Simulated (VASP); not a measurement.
# Y (P6_3/mmc) in VASP: a series of runs, part 2 of 2

VASP 6.6.1. The steps go on from the part before.

## 3. Single point, PBE (13.02 Å³/atom)

The input, INCAR:

```
SYSTEM = Y
  PREC = Accurate
  ENCUT = 520
  EDIFF = 1E-6
  ISMEAR = -1
  SIGMA = 0.08
  LREAL = .FALSE.
  LASPH = .TRUE.
  NELM = 60
  ALGO = Normal
  ISIF = 2
  LWAVE = .FALSE.
  LCHARG = .TRUE.
  GGA = PE
  LELF = .TRUE.
  LVHAR = .TRUE.
  NBANDS = 30
```

The input, KPOINTS:

```
regular mesh
0
G
  10 10 3
  0 0 0
```

The input, POSCAR:

```
Y
1.0
    2.6559989219      0.0000000000      0.0000000000
   -1.3279994609      2.3001625388      0.0000000000
    0.0000000000      0.0000000000      8.5239514257
Y
4
Direct
    0.0000000000      0.0000000000      0.0000000000
    0.0000000000      0.0000000000      0.5000000000
    0.3333333333      0.6666666667      0.2500000000
    0.6666666667      0.3333333333      0.7500000000
```

Potentials or basis: VASP PAW PBE potentials, release 64 (Y_sv).

Run with:

```sh
$ cat potpaw_PBE.64/Y_sv/POTCAR > POTCAR
$ mpirun -np 1 vasp_std > vasp.out
```

OUTCAR:

```text
SYSTEM = Y
   PREC = Accurate
   ENCUT = 520
   EDIFF = 1E-6
   ISMEAR = -1
   LREAL = .FALSE.
   LASPH = .TRUE.
   NELM = 60
   ISIF = 2
   GGA = PE

 ion  position               nearest neighbor table
   1  0.000  0.000  0.000-   3 2.63   4 2.63   3 2.63   4 2.63   4 2.63   3 2.63   4 3.73   3 3.73
                             3 3.73   4 3.73   3 3.73   4 3.73   2 4.26   2 4.26
   2  0.000  0.000  0.500-   3 2.63   4 2.63   3 2.63   4 2.63   4 2.63   3 2.63   4 3.73   3 3.73
                             3 3.73   4 3.73   3 3.73   4 3.73   1 4.26   1 4.26
   3  0.333  0.667  0.250-   1 2.63   2 2.63   1 2.63   2 2.63   1 2.63   2 2.63   1 3.73   2 3.73
                             1 3.73   2 3.73   1 3.73   2 3.73
   4  0.667  0.333  0.750-   1 2.63   2 2.63   1 2.63   2 2.63   1 2.63   2 2.63   1 3.73   2 3.73
                             1 3.73   2 3.73   1 3.73   2 3.73

  LATTYP: Found a hexagonal cell.
 ALAT       =     2.6559989219
 C/A-ratio  =     3.2093203636

  Lattice vectors:

 A1 = (   2.6559989219,   0.0000000000,   0.0000000000)
 A2 = (  -1.3279994609,   2.3001625388,   0.0000000000)
 A3 = (   0.0000000000,   0.0000000000,   8.5239514257)

Analysis of symmetry for initial positions (statically):
=====================================================================
 Subroutine PRICEL returns:
 Original cell was already a primitive cell.

 Routine SETGRP: Setting up the symmetry group for a
 hexagonal supercell.

 Subroutine GETGRP returns: Found 24 space group operations
 (whereof 12 operations were pure point group operations)
 out of a pool of 24 trial point group operations.

The static configuration has the point symmetry D_3d.
 The point group associated with its full space group is D_6h.

Analysis of symmetry for dynamics (positions and initial velocities):
=====================================================================
 Subroutine PRICEL returns:
 Original cell was already a primitive cell.

[... 130 lines left out ...]
   IMIX   =      4    mixing-type and parameters
     AMIX     =   0.40;   BMIX     =  1.00
     AMIX_MAG =   1.60;   BMIX_MAG =  1.00
  volume/ion in A,a.u.               =      13.02        87.85
  Fermi-wavevector in a.u.,A,eV,Ry     =   1.547687  2.924705 32.590531  2.395336
  Thomas-Fermi vector in A             =   2.652745
   LORBIT       =      0    0 simple, 1 ext, 2 COOP (PROOUT), +10 PAW based schemes
   GGA     = PE    functional components
   LHFCALC =     F    Hartree Fock is set to
   AEXX    =    0.0000 exact exchange contribution
   IVDW    =     0    specifies the selected vdW correction
   LEPSILON=     F    determine dielectric tensor
   LRPA    =     F    only Hartree local field effects (RPA)
 non-spin polarized calculation
  energy-cutoff  :      520.00
  volume of cell :       52.07
 maximum number of plane-waves:      1430
 NGX is ok and might be reduce to    20

 number of electron      44.0000004 magnetization

 Free energy of the ion-electron system (eV)
  ---------------------------------------------------
  ext. energy  EPLUGINS =         0.00000000
  ---------------------------------------------------
  free energy    TOTEN  =        -7.37634150 eV

  energy without entropy =       -7.30064683  energy(sigma->0) =       -7.33849417

 E-fermi :   9.5563     XC(G=0): -13.7985

 val. band max:        9.5457262854   @ k =   0.3000   0.1000   0.0000
 cond. band min:       9.5614146751   @ k =   0.2000   0.2000   0.3333
 fundamental gap:      0.0156883898
 Fermi energy:         9.5563077854

 k-point     1 :       0.0000    0.0000    0.0000
  band No.  band energies     occupation
      1     -34.0858      2.00000
      2     -33.2377      2.00000
      3     -33.1857      2.00000
      4     -32.1555      2.00000
      5     -16.5289      2.00000
      6     -13.5057      2.00000
[... 781 lines left out ...]
     29      15.7456      0.00000
     30      16.8093      0.00000

 [... further k-points ...]

------------------------ aborting loop because EDIFF is reached ----------------------------------------

  FORCE on cell =-STRESS in cart. coord.  units (eV):
  Direction    XX          YY          ZZ          XY          YZ          ZX
  --------------------------------------------------------------------------------------
  -------------------------------------------------------------------------------------
  Total       47.7351784     47.7351784     48.1570477      0.0000000     -0.0000000      0.0000000
  in kB     1468.6616204   1468.6616205   1481.6412135      0.0000000     -0.0000000      0.0000000
  external PRESSURE =    1472.9881515 kB  Pullay stress =       0.0000000 kB

 VOLUME and BASIS-vectors are now :
 -----------------------------------------------------------------------------
  energy-cutoff  :      520.00
  volume of cell :       52.07
      direct lattice vectors                 reciprocal lattice vectors
     2.655998922  0.000000000  0.000000000     0.376506177  0.217375943  0.000000000
    -1.327999461  2.300162539  0.000000000     0.000000000  0.434751885  0.000000000
     0.000000000  0.000000000  8.523951426     0.000000000  0.000000000  0.117316483

 POSITION                                       TOTAL-FORCE (eV/Angst)
 -----------------------------------------------------------------------------------
      0.00000      0.00000      0.00000         0.000000      0.000000     -0.000000
      0.00000      0.00000      4.26198        -0.000000      0.000000     -0.000000
     -0.00000      1.53344      2.13099         0.000000     -0.000000     -0.000000
      1.32800      0.76672      6.39296        -0.000000      0.000000      0.000000
 -----------------------------------------------------------------------------------
    total drift:                                0.000000     -0.000000      0.000000

  FREE ENERGIE OF THE ION-ELECTRON SYSTEM (eV)
  ---------------------------------------------------
  free  energy   TOTEN  =        -7.3763415013 eV

  energy  without entropy=       -7.3006468333  energy(sigma->0) =       -7.33849417
```

stdout:

```text
POSCAR found type information on POSCAR Y
 POSCAR found :  1 types and       4 ions
 scaLAPACK will be used
 LDA part: xc-table for (Slater+PW92), standard interpolation
 POSCAR, INCAR and KPOINTS ok, starting setup
 FFT: planning ... GRIDC
 FFT: planning ... GRID_SOFT
 FFT: planning ... GRID
 WAVECAR not read
 entering main loop
```

It took 62 s on 1 thread of AMD EPYC 9755, shared host; peak memory 0.16 GiB.

Results:

```
Free energy            : -7.3763 eV
Pressure               : 147.3 GPa
Band gap on the k mesh : zero (bands 22 and 23 overlap by 2.11 eV)
```

Stress tensor (GPa, compression positive):
```
146.87   0.00   0.00
  0.00 146.87   0.00
  0.00   0.00 148.16
```

Levels at points of the mesh, in eV from the Fermi level:
```
           k point  band 19  band 20  band 21  band 22  band 23  band 24  band 25  band 26
(0.00, 0.00, 0.00)    -2.37    -2.29     1.16     1.16     1.37     1.37     2.04     2.40
(0.50, 0.00, 0.00)    -4.04    -3.21    -2.55    -0.91    -0.77     1.01     1.19     3.91
```

Caveat: the cell stands under pressure.

## 4. Single point, PBE

This run uses another cell than the first one, of 16.27 Å³/atom.

The input, INCAR:

```
SYSTEM = Y
  PREC = Accurate
  ENCUT = 520
  EDIFF = 1E-7
  ISMEAR = -1
  SIGMA = 0.08
  LREAL = .False.
  LASPH = .True.
  NELM = 100
  ALGO = Normal
  ISIF = 2
  LWAVE = .False.
  LCHARG = .False.
  GGA = PE
  NBANDS = 30
```

The input, KPOINTS:

```
regular mesh
0
Gamma
  10 10 3
  0 0 0
```

The input, POSCAR:

```
Y
1.0
    2.8702305473      0.0000000000      0.0000000000
   -1.4351152737      2.4856925687      0.0000000000
    0.0000000000      0.0000000000      9.1237463633
Y
4
Direct
    0.0000000000      0.0000000000      0.0000000000
    0.0000000000      0.0000000000      0.5000000000
    0.3333333333      0.6666666667      0.2500000000
    0.6666666667      0.3333333333      0.7500000000
```

Run with:

```sh
$ cat potpaw_PBE.64/Y_sv/POTCAR > POTCAR
$ mpirun -np 1 vasp_std > vasp.out
```

Run time: 79 s. Hardware: 1 thread of AMD EPYC 9755, shared host; peak memory 0.19 GiB.

It converged, with:

| Quantity | Value |
| --- | --- |
| Free energy | -16.0983 eV |
| Pressure | 76.7 GPa |
| Band gap on the k mesh | zero (bands 22 and 23 overlap by 2.17 eV) |

Stress tensor (GPa, compression positive):
```
76.67  0.00  0.00
 0.00 76.67  0.00
 0.00  0.00 76.87
```

Levels at points of the mesh, in eV from the Fermi level:
```
           k point  band 18  band 19  band 20  band 21  band 22  band 23  band 24  band 25  band 26  band 27
(0.00, 0.00, 0.00)    -3.28    -2.58    -2.57     1.53     1.53     1.62     1.67     1.67     1.72     2.41
(0.50, 0.00, 0.00)    -3.82    -3.15    -2.23    -1.56    -0.57    -0.50     0.99     1.38     2.62     3.80
```

Caveat: the cell stands under pressure.

The gap in the log of VASP goes by the Fermi energy; the results here count the filled bands.